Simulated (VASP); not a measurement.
# Si (P6_3/mmc) in VASP: a series of runs, part 2 of 2

VASP 6.6.1. Earlier steps stand in the parts before.

## 3. Single point, r2SCAN (strain +0.0300 x Voigt [1, 1, 0, 0, 0, 0])

POSCAR

```
Si
1.0
    2.7455448347      0.0000000000      0.0000000000
   -1.3727724173      2.3777115741      0.0000000000
    0.0000000000      0.0000000000      4.5062692700
Si
2
Direct
    0.3333333333      0.6666666667      0.2500000000
    0.6666666667      0.3333333333      0.7500000000
```

INCAR.step1

```
PREC = Accurate ; ENCUT = 520
ISMEAR = 0 ; SIGMA = 0.15
LREAL = False ; LASPH = True
NELM = 60 ; NBANDS = 11
GGA = PE ; ALGO = Normal
EDIFF = 1E-4 ; LWAVE = True
LCHARG = False
```

INCAR.step2

```
PREC = Accurate ; ENCUT = 520
EDIFF = 1E-6 ; ISMEAR = 0
SIGMA = 0.15 ; LREAL = False
LASPH = True ; NELM = 60
ALGO = Normal ; ISIF = 2
LWAVE = False ; LCHARG = True
METAGGA = R2SCAN ; LMIXTAU = True
LELF = True ; LVHAR = True
NBANDS = 11 ; ISTART = 1
```

KPOINTS

```
Automatic mesh
0
Gamma
  24 24 10
```

Potentials or basis: VASP PAW PBE potentials, release 64 (Si).

Launch:

```sh
cat potpaw_PBE.64/Si/POTCAR > POTCAR
cp INCAR.step1 INCAR
mpirun -np 1 vasp_std > vasp.out
cp INCAR.step2 INCAR
mpirun -np 1 vasp_std > vasp.out
```

OUTCAR:

```text
PREC = Accurate
   ENCUT = 520
   EDIFF = 1E-6
   ISMEAR = 0
   LREAL = False
   LASPH = True
   NELM = 60
   ISIF = 2
   METAGGA = R2SCAN
   ISTART = 1

 ion  position               nearest neighbor table
   1  0.333  0.667  0.250-   2 2.75   2 2.75   2 2.75   2 2.75   2 2.75   2 2.75
   2  0.667  0.333  0.750-   1 2.75   1 2.75   1 2.75   1 2.75   1 2.75   1 2.75

  LATTYP: Found a hexagonal cell.
 ALAT       =     2.7455448347
 C/A-ratio  =     1.6413023794

  Lattice vectors:

 A1 = (   2.7455448347,   0.0000000000,   0.0000000000)
 A2 = (  -1.3727724173,   2.3777115741,   0.0000000000)
 A3 = (   0.0000000000,   0.0000000000,   4.5062692700)

Analysis of symmetry for initial positions (statically):
=====================================================================
 Subroutine PRICEL returns:
 Original cell was already a primitive cell.

 Routine SETGRP: Setting up the symmetry group for a
 hexagonal supercell.

 Subroutine GETGRP returns: Found 24 space group operations
 (whereof 12 operations were pure point group operations)
 out of a pool of 24 trial point group operations.

The static configuration has the point symmetry D_3d.
 The point group associated with its full space group is D_6h.

Analysis of symmetry for dynamics (positions and initial velocities):
=====================================================================
 Subroutine PRICEL returns:
 Original cell was already a primitive cell.

 Routine SETGRP: Setting up the symmetry group for a
 hexagonal supercell.

 Subroutine GETGRP returns: Found 24 space group operations
 (whereof 12 operations were pure point group operations)
 out of a pool of 24 trial point group operations.

The dynamic configuration has the point symmetry D_3d.
 The point group associated with its full space group is D_6h.

 Subroutine INISYM returns: Found 24 space group operations
 (whereof 12 operations are pure point group operations),
 and found     1 'primitive' translations

----------------------------------------------------------------------------------------

                                     Primitive cell

[... 114 lines left out ...]
   LORBIT       =      0    0 simple, 1 ext, 2 COOP (PROOUT), +10 PAW based schemes
   METAGGA = R2SCAN    functional components
   LHFCALC =     F    Hartree Fock is set to
   AEXX    =    0.0000 exact exchange contribution
   IVDW    =     0    specifies the selected vdW correction
   LEPSILON=     F    determine dielectric tensor
   LRPA    =     F    only Hartree local field effects (RPA)
 non-spin polarized calculation
 Gauss-broadening in eV      SIGMA  =   0.15
  energy-cutoff  :      520.00
  volume of cell :       29.42
 maximum number of plane-waves:       807
   NGX = 11   NGY = 11   NGZ = 17

 number of electron       8.0000000 magnetization

 Free energy of the ion-electron system (eV)
  ---------------------------------------------------
  ext. energy  EPLUGINS =         0.00000000
  ---------------------------------------------------
  free energy    TOTEN  =       -16.09718560 eV

  energy without entropy =      -16.08814777  energy(sigma->0) =      -16.09266668

 E-fermi :   9.9850     XC(G=0): -11.8976

 val. band max:        9.9843453937   @ k =   0.3750   0.0417   0.2000
 cond. band min:       9.9876038202   @ k =   0.5000   0.0000   0.1000
 fundamental gap:      0.0032584265
 Fermi energy:         9.9849930038

 k-point     1 :       0.0000    0.0000    0.0000
  band No.  band energies     occupation
      1      -5.2182      2.00000
      2       1.9391      2.00000
      3       2.6239      2.00000
      4      18.6533      0.00000
      5      18.6533      0.00000
      6      20.1513      0.00000
      7      20.1513      0.00000
      8      21.7790      0.00000
      9      22.0225      0.00000
     10      23.2682      0.00000
     11      24.4269      0.00000
[... 309 lines left out ...]
 k-point    24 :       0.4583    0.0417    0.0000
  band No.  band energies     occupation
      1       0.9103      2.00000
      2       2.2391      2.00000
      3       7.9881      2.00000
      4       8.1446      2.00000
      5       9.1224      2.00000
      6      10.2530      0.01152
      7      12.6727      0.00000
      8      16.6397      0.00000
      9      18.5738      0.00000
     10      20.6472      0.00000
     11      23.2892      0.00000

 [... further k-points ...]
[... 5 lines left out ...]
  --------------------------------------------------------------------------------------
  -------------------------------------------------------------------------------------
  Total       -1.1964090     -1.1964090     -0.6037073     -0.0000000     -0.0000000      0.0000000
  in kB      -65.1606467    -65.1606467    -32.8800259     -0.0000000     -0.0000000      0.0000000
  external PRESSURE =     -54.4004398 kB  Pullay stress =       0.0000000 kB

 VOLUME and BASIS-vectors are now :
 -----------------------------------------------------------------------------
  energy-cutoff  :      520.00
  volume of cell :       29.42
      direct lattice vectors                 reciprocal lattice vectors
     2.745544835  0.000000000  0.000000000     0.364226432  0.210286229  0.000000000
    -1.372772417  2.377711574  0.000000000     0.000000000  0.420572458  0.000000000
     0.000000000  0.000000000  4.506269270     0.000000000  0.000000000  0.221913059

 POSITION                                       TOTAL-FORCE (eV/Angst)
 -----------------------------------------------------------------------------------
     -0.00000      1.58514      1.12657         0.000000      0.000000      0.000000
      1.37277      0.79257      3.37970        -0.000000      0.000000      0.000000
 -----------------------------------------------------------------------------------
    total drift:                                0.000000     -0.000000      0.000000

  FREE ENERGIE OF THE ION-ELECTRON SYSTEM (eV)
  ---------------------------------------------------
  free  energy   TOTEN  =       -16.0971855963 eV

  energy  without entropy=      -16.0881477714  energy(sigma->0) =      -16.09266668
```

Wall time 5.2 min (1 thread of Intel Xeon Platinum 8259CL at 2.50GHz (Skylake/Cascade Lake), shared host); peak memory 0.21 GiB.

What came out:

```
Free energy            : -16.0972 eV
Pressure               : -5.4 GPa
Band gap on the k mesh : zero (band 4 reaches 18.71 eV, above the bottom of band 5 at 6.05 eV)
```

Levels at points of the mesh, in eV from the Fermi level:
```csv
k point,band 1,band 2,band 3,band 4,band 5,band 6,band 7,band 8
"(0.00, 0.00, 0.00)",-15.20,-8.05,-7.36,8.67,8.67,10.17,10.17,11.79
"(0.50, 0.00, 0.00)",-8.82,-8.09,-1.74,-1.67,-1.27,0.08,3.42,5.85
"(0.00, 0.00, 0.50)",-13.31,-13.31,1.28,1.28,10.11,10.11,10.11,10.11
"(0.50, 0.00, 0.50)",-6.98,-6.98,-6.25,-6.25,5.08,5.08,6.22,6.22
```

Caveat: the cell differs from its parent crystal (strain +0.0300 x Voigt [1, 1, 0, 0, 0, 0]); the PAW data sets were made with another functional, which shifts forces and pressure a little.

## 4. Single point, r2SCAN (strain +0.0450 x Voigt [1, 1, 0, 0, 0, 0])

POSCAR

```
Si
1.0
    2.7855284973      0.0000000000      0.0000000000
   -1.3927642487      2.4123384416      0.0000000000
    0.0000000000      0.0000000000      4.5062692700
Si
2
Direct
    0.3333333333      0.6666666667      0.2500000000
    0.6666666667      0.3333333333      0.7500000000
```

INCAR.step1

```
SYSTEM = Si
PREC = Accurate
ENCUT = 520
ISMEAR = 0
SIGMA = 0.15
LREAL = .FALSE.
LASPH = .TRUE.
NELM = 100
NBANDS = 11
GGA = PE
ALGO = Normal
EDIFF = 1E-4
LWAVE = .TRUE.
LCHARG = .FALSE.
```

INCAR.step2

```
SYSTEM = Si
PREC = Accurate
ENCUT = 520
EDIFF = 1E-7
ISMEAR = 0
SIGMA = 0.15
LREAL = .FALSE.
LASPH = .TRUE.
NELM = 100
ALGO = Normal
ISIF = 2
LWAVE = .FALSE.
LCHARG = .FALSE.
METAGGA = R2SCAN
LMIXTAU = .TRUE.
NBANDS = 11
ISTART = 1
```

KPOINTS

```
regular mesh
0
G
  24 24 10
  0 0 0
```

Launch:

```sh
cat potpaw_PBE.64/Si/POTCAR > POTCAR
cp INCAR.step1 INCAR
mpirun -np 1 vasp_std > vasp.out
cp INCAR.step2 INCAR
mpirun -np 1 vasp_std > vasp.out
```

It took 5.5 min on 1 thread of Intel Xeon Platinum 8259CL at 2.50GHz (Skylake/Cascade Lake), shared host; peak memory 0.23 GiB.

It converged, with:

* Free energy: -16.0580 eV
* Pressure: -7.1 GPa
* Band gap on the k mesh: zero (band 4 reaches 17.84 eV, above the bottom of band 5 at 5.64 eV)

Stress tensor (GPa, compression positive):
```
-7.95  0.00  0.00
 0.00 -7.95  0.00
 0.00  0.00 -5.39
```

Levels at points of the mesh, in eV from the Fermi level:
```tsv
k point	band 2	band 3	band 4	band 5	band 6	band 7
(0.00, 0.00, 0.00)	-7.75	-7.09	8.18	8.18	9.78	9.78
(0.50, 0.00, 0.00)	-7.95	-1.68	-1.50	-1.23	0.19	3.15
(0.00, 0.00, 0.50)	-13.03	1.56	1.56	9.60	9.60	9.60
(0.50, 0.00, 0.50)	-6.92	-6.13	-6.13	4.82	4.82	6.13
```

Caveat: the cell differs from its parent crystal (strain +0.0450 x Voigt [1, 1, 0, 0, 0, 0]); the PAW data sets were made with another functional, which shifts forces and pressure a little.

## 5. Single point, r2SCAN (strain +0.0525 x Voigt [1, 1, 0, 0, 0, 0])

POSCAR

```
Si
1.0
    2.8055203286      0.0000000000      0.0000000000
   -1.4027601643      2.4296518754      0.0000000000
    0.0000000000      0.0000000000      4.5062692700
Si
2
Direct
    0.3333333333      0.6666666667      0.2500000000
    0.6666666667      0.3333333333      0.7500000000
```

INCAR.step1

```
ALGO = Normal
EDIFF = 1E-4
ENCUT = 520
GGA = PE
ISMEAR = 0
LASPH = True
LCHARG = False
LREAL = False
LWAVE = True
NBANDS = 11
NELM = 60
PREC = Accurate
SIGMA = 0.15
```

INCAR.step2

```
ALGO = Normal
EDIFF = 1E-7
ENCUT = 520
ISIF = 2
ISMEAR = 0
ISTART = 1
LASPH = True
LCHARG = False
LMIXTAU = True
LREAL = False
LWAVE = False
METAGGA = R2SCAN
NBANDS = 11
NELM = 60
PREC = Accurate
SIGMA = 0.15
```

KPOINTS

```
k-points
0
Gamma
  24 24 10
```

Potentials or basis: VASP PAW PBE potentials, release 64 (Si).

Launch:

```sh
cat potpaw_PBE.64/Si/POTCAR > POTCAR
cp INCAR.step1 INCAR
mpirun -np 1 vasp_std > vasp.out
cp INCAR.step2 INCAR
mpirun -np 1 vasp_std > vasp.out
```

OUTCAR:

```text
EDIFF = 1E-7
   ENCUT = 520
   ISIF = 2
   ISMEAR = 0
   ISTART = 1
   LASPH = True
   LREAL = False
   METAGGA = R2SCAN
   NELM = 60
   PREC = Accurate

 ion  position               nearest neighbor table
   1  0.333  0.667  0.250-   2 2.77   2 2.77   2 2.77   2 2.77   2 2.77   2 2.77
   2  0.667  0.333  0.750-   1 2.77   1 2.77   1 2.77   1 2.77   1 2.77   1 2.77

  LATTYP: Found a hexagonal cell.
 ALAT       =     2.8055203286
 C/A-ratio  =     1.6062151552

  Lattice vectors:

 A1 = (   2.8055203286,   0.0000000000,   0.0000000000)
 A2 = (  -1.4027601643,   2.4296518754,   0.0000000000)
 A3 = (   0.0000000000,   0.0000000000,   4.5062692700)

Analysis of symmetry for initial positions (statically):
=====================================================================
 Subroutine PRICEL returns:
 Original cell was already a primitive cell.

 Routine SETGRP: Setting up the symmetry group for a
 hexagonal supercell.

 Subroutine GETGRP returns: Found 24 space group operations
 (whereof 12 operations were pure point group operations)
 out of a pool of 24 trial point group operations.

The static configuration has the point symmetry D_3d.
 The point group associated with its full space group is D_6h.

Analysis of symmetry for dynamics (positions and initial velocities):
=====================================================================
 Subroutine PRICEL returns:
 Original cell was already a primitive cell.

 Routine SETGRP: Setting up the symmetry group for a
 hexagonal supercell.

 Subroutine GETGRP returns: Found 24 space group operations
 (whereof 12 operations were pure point group operations)
 out of a pool of 24 trial point group operations.

The dynamic configuration has the point symmetry D_3d.
 The point group associated with its full space group is D_6h.

 Subroutine INISYM returns: Found 24 space group operations
[... 117 lines left out ...]
     AMIX_MAG =   1.60;   BMIX_MAG =  1.00
  volume/ion in A,a.u.               =      15.36       103.64
  Fermi-wavevector in a.u.,A,eV,Ry     =   1.045474  1.975660 14.871388  1.093016
  Thomas-Fermi vector in A             =   2.180271
   LORBIT       =      0    0 simple, 1 ext, 2 COOP (PROOUT), +10 PAW based schemes
   METAGGA = R2SCAN    functional components
   LHFCALC =     F    Hartree Fock is set to
   AEXX    =    0.0000 exact exchange contribution
   IVDW    =     0    specifies the selected vdW correction
   LEPSILON=     F    determine dielectric tensor
   LRPA    =     F    only Hartree local field effects (RPA)
 non-spin polarized calculation
 Gauss-broadening in eV      SIGMA  =   0.15
  energy-cutoff  :      520.00
  volume of cell :       30.72
 maximum number of plane-waves:       844
 NGX is ok and might be reduce to    24
   NGX = 11   NGY = 11   NGZ = 17

 number of electron       8.0000000 magnetization

 Free energy of the ion-electron system (eV)
  ---------------------------------------------------
  ext. energy  EPLUGINS =         0.00000000
  ---------------------------------------------------
  free energy    TOTEN  =       -16.03551801 eV

  energy without entropy =      -16.02692146  energy(sigma->0) =      -16.03121973

 E-fermi :   9.4179     XC(G=0): -11.7067

 val. band max:        9.4051735373   @ k =   0.2083   0.1667   0.2000
 cond. band min:       9.4279791166   @ k =   0.3750   0.2083   0.0000
 fundamental gap:      0.0228055793
 Fermi energy:         9.4178623427

 k-point     1 :       0.0000    0.0000    0.0000
  band No.  band energies     occupation
      1      -5.3669      2.00000
      2       1.8158      2.00000
      3       2.4602      2.00000
      4      17.3621      0.00000
      5      17.3621      0.00000
      6      19.0166      0.00000
      7      19.0166      0.00000
      8      21.1778      0.00000
      9      21.6299      0.00000
     10      21.9323      0.00000
     11      23.3268      0.00000
[... 309 lines left out ...]
 k-point    24 :       0.4583    0.0417    0.0000
  band No.  band energies     occupation
      1       0.4619      2.00000
      2       1.8320      2.00000
      3       7.6281      2.00000
      4       7.6813      2.00000
      5       8.6707      2.00000
      6       9.8243      0.00013
      7      11.7701      0.00000
      8      15.6936      0.00000
      9      17.6629      0.00000
     10      19.8050      0.00000
     11      22.5086      0.00000

 [... further k-points ...]
[... 5 lines left out ...]
  --------------------------------------------------------------------------------------
  -------------------------------------------------------------------------------------
  Total       -1.6457703     -1.6457703     -1.2099172      0.0000000      0.0000000      0.0000000
  in kB      -85.8430602    -85.8430602    -63.1090464      0.0000000      0.0000000      0.0000000
  external PRESSURE =     -78.2650556 kB  Pullay stress =       0.0000000 kB

 VOLUME and BASIS-vectors are now :
 -----------------------------------------------------------------------------
  energy-cutoff  :      520.00
  volume of cell :       30.72
      direct lattice vectors                 reciprocal lattice vectors
     2.805520329  0.000000000  0.000000000     0.356440119  0.205790799  0.000000000
    -1.402760164  2.429651875  0.000000000     0.000000000  0.411581597  0.000000000
     0.000000000  0.000000000  4.506269270     0.000000000  0.000000000  0.221913059

 POSITION                                       TOTAL-FORCE (eV/Angst)
 -----------------------------------------------------------------------------------
     -0.00000      1.61977      1.12657         0.000000     -0.000000      0.000000
      1.40276      0.80988      3.37970        -0.000000      0.000000      0.000000
 -----------------------------------------------------------------------------------
    total drift:                               -0.000000      0.000000      0.000000

  FREE ENERGIE OF THE ION-ELECTRON SYSTEM (eV)
  ---------------------------------------------------
  free  energy   TOTEN  =       -16.0355180086 eV

  energy  without entropy=      -16.0269214577  energy(sigma->0) =      -16.03121973
```

OUTCAR.step1:

```text
EDIFF = 1E-4
   ENCUT = 520
   GGA = PE
   ISMEAR = 0
   LASPH = True
[... 560 lines left out ...]
 -----------------------------------------------------------------------------------
     -0.00000      1.61977      1.12657        -0.000000      0.000000      0.000000
      1.40276      0.80988      3.37970         0.000000      0.000000      0.000000
 -----------------------------------------------------------------------------------
    total drift:                               -0.000000      0.000000      0.000000

  FREE ENERGIE OF THE ION-ELECTRON SYSTEM (eV)
  ---------------------------------------------------
  free  energy   TOTEN  =        -9.7931398804 eV

  energy  without entropy=       -9.7836625832  energy(sigma->0) =       -9.78840123
```

Wall time 3.5 min (1 thread of AMD EPYC 9R45 (Zen 5), shared host); peak memory 0.19 GiB.

Results:

```yaml
Free_energy: -16.0355 eV
Pressure: -7.8 GPa
Band_gap_on_the_k_mesh: zero (band 4 reaches 17.57 eV, above the bottom of band 5 at 5.44 eV)
```

Caveat: the cell differs from its parent crystal (strain +0.0525 x Voigt [1, 1, 0, 0, 0, 0]); the PAW data sets were made with another functional, which shifts forces and pressure a little.

## 6. Single point, r2SCAN (strain +0.0600 x Voigt [1, 1, 0, 0, 0, 0])

POSCAR

```
Si
1.0
    2.8255121600      0.0000000000      0.0000000000
   -1.4127560800      2.4469653092      0.0000000000
    0.0000000000      0.0000000000      4.5062692700
Si
2
Direct
    0.3333333333      0.6666666667      0.2500000000
    0.6666666667      0.3333333333      0.7500000000
```

INCAR.step1

```
SYSTEM = Si
ALGO = Normal
EDIFF = 1E-4
ENCUT = 520
GGA = PE
ISMEAR = 0
LASPH = .True.
LCHARG = .False.
LREAL = .False.
LWAVE = .True.
NBANDS = 11
NELM = 60
PREC = Accurate
SIGMA = 0.15
```

INCAR.step2

```
SYSTEM = Si
ALGO = Normal
EDIFF = 1E-6
ENCUT = 520
ISIF = 2
ISMEAR = 0
ISTART = 1
LASPH = .True.
LCHARG = .True.
LELF = .True.
LMIXTAU = .True.
LREAL = .False.
LVHAR = .True.
LWAVE = .False.
METAGGA = R2SCAN
NBANDS = 11
NELM = 60
PREC = Accurate
SIGMA = 0.15
```

KPOINTS

```
k-points
0
Gamma
  24 24 10
  0 0 0
```

Potentials or basis: VASP PAW PBE potentials, release 64 (Si).

Launch:

```sh
cat potpaw_PBE.64/Si/POTCAR > POTCAR
cp INCAR.step1 INCAR
mpirun -np 1 vasp_std > vasp.out
cp INCAR.step2 INCAR
mpirun -np 1 vasp_std > vasp.out
```

Run time: 3.1 min. Hardware: 1 thread of AMD EPYC 9R45 (Zen 5), shared host; peak memory 0.19 GiB.

It converged, with:

| Quantity | Value |
| --- | --- |
| Free energy | -16.0112 eV |
| Pressure | -8.5 GPa |
| Band gap on the k mesh | zero (band 4 reaches 17.19 eV, above the bottom of band 5 at 5.25 eV) |

Stress tensor (GPa, compression positive):
```
-9.14  0.00  0.00
 0.00 -9.14  0.00
 0.00  0.00 -7.18
```

Levels at points of the mesh, in eV from the Fermi level:
| k point | band 2 | band 3 | band 4 | band 5 | band 6 | band 7 |
| --- | --- | --- | --- | --- | --- | --- |
| (0.00, 0.00, 0.00) | -7.46 | -6.83 | 7.72 | 7.72 | 9.42 | 9.42 |
| (0.50, 0.00, 0.00) | -7.81 | -1.62 | -1.33 | -1.18 | 0.29 | 2.90 |
| (0.00, 0.00, 0.50) | -12.75 | 1.82 | 1.82 | 9.12 | 9.12 | 9.12 |
| (0.50, 0.00, 0.50) | -6.86 | -5.99 | -5.99 | 4.57 | 4.57 | 6.03 |

Caveat: the cell differs from its parent crystal (strain +0.0600 x Voigt [1, 1, 0, 0, 0, 0]); the PAW data sets were made with another functional, which shifts forces and pressure a little.

## 7. Summary

```csv
cell,gap on the mesh (eV),pressure (GPa)
"a = 2.706, b = 2.706, c = 4.506 Å, angles 90.0, 90.0, 120.0°, 2 atoms",none,-3.4
"a = 2.746, b = 2.746, c = 4.506 Å, angles 90.0, 90.0, 120.0°, 2 atoms",none,-5.4
"a = 2.786, b = 2.786, c = 4.506 Å, angles 90.0, 90.0, 120.0°, 2 atoms",none,-7.1
"a = 2.806, b = 2.806, c = 4.506 Å, angles 90.0, 90.0, 120.0°, 2 atoms",none,-7.8
"a = 2.826, b = 2.826, c = 4.506 Å, angles 90.0, 90.0, 120.0°, 2 atoms",none,-8.5
```

Alike in all rows: task single point; level r2SCAN; potentials or basis VASP PAW PBE potentials, release 64 (Si); no spin polarisation; k mesh 24 × 24 × 10; cutoff (eV) 520; smearing gaussian 0.15 eV.

Caveats: the PAW data sets were made with another functional, which shifts forces and pressure a little.

Absolute energies hang on the potentials; compare differences alone.
